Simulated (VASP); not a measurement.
Input of a VASP 6.6.1 run:

File INCAR:

```
SYSTEM = Al7O12
PREC = Accurate
ENCUT = 520
EDIFF = 1E-6
ISMEAR = 0
SIGMA = 0.05
LREAL = .FALSE.
LASPH = .TRUE.
NELM = 120
ALGO = Normal
ISIF = 2
LWAVE = .FALSE.
LCHARG = .FALSE.
LDIPOL = .TRUE.
IDIPOL = 3
DIPOL = 0.5 0.5 0.356
GGA = PE
NBANDS = 62
GGA_COMPAT = .FALSE.
NELMDL = -8
```

KPOINTS

```
regular mesh
0
G
  9 9 1
  0 0 0
```

Contents of POSCAR:

```
Al7O12
1.0
    4.8111003134      0.0000000000      0.0000000000
   -2.4055501567      4.1665350613      0.0000000000
    0.0000000000      0.0000000000     27.9996128791
Al O
7 12
Direct
    0.3229160017      0.6666727482      0.2408535077
    0.9895822135      0.0000059099      0.2757691651
    0.6562490561      0.3333388847      0.2854444219
    0.3229178664      0.6666723539      0.3534413478
   -0.0104153731      0.0000076922      0.3699503483
    0.6562520913      0.3333413746      0.4335822793
    0.3229157775      0.6666733429      0.4472217369
    0.6715629179      0.0251018913      0.2444570191
    0.9644865131      0.6568898491      0.2444571625
    0.3326985584      0.3180259109      0.2444572295
    0.9908459397      0.3122773411      0.3218211449
    0.6773142445      0.6889967233      0.3218212626
    0.3005918962     -0.0012566259      0.3218213326
    0.3172539261      0.3547667761      0.4009793180
    0.6348241625      0.9729164782      0.4009797078
    0.0166750592      0.6723373534      0.4009796327
    0.5585685109      0.5408743413      0.4848672891
    0.4487135166      0.0281247875      0.4848673917
    0.9614672912      0.4310174476      0.4848672989
```

Potentials or basis: VASP PAW PBE potentials, release 64 (Al, O).

Launch:

```console
$ cat potpaw_PBE.64/Al/POTCAR potpaw_PBE.64/O/POTCAR > POTCAR
$ mpirun -np 1 vasp_std > vasp.out
```

(1) What does it give for the band gap on the k mesh?

(2) Estimate the largest force.

## Answers

(1) zero (an odd number of electrons rules out a gap without spin polarisation).

(2) 0.047 eV/Å.

Caveat: an odd number of electrons without spin polarisation forces a metal; a magnetic or distorted state may lie lower.

Run time: the PBE single point behind this (19 atoms in its input) took 39 min of wall time on one MPI rank of Intel Xeon 8259CL. The host was shared with other jobs, which can slow a run.
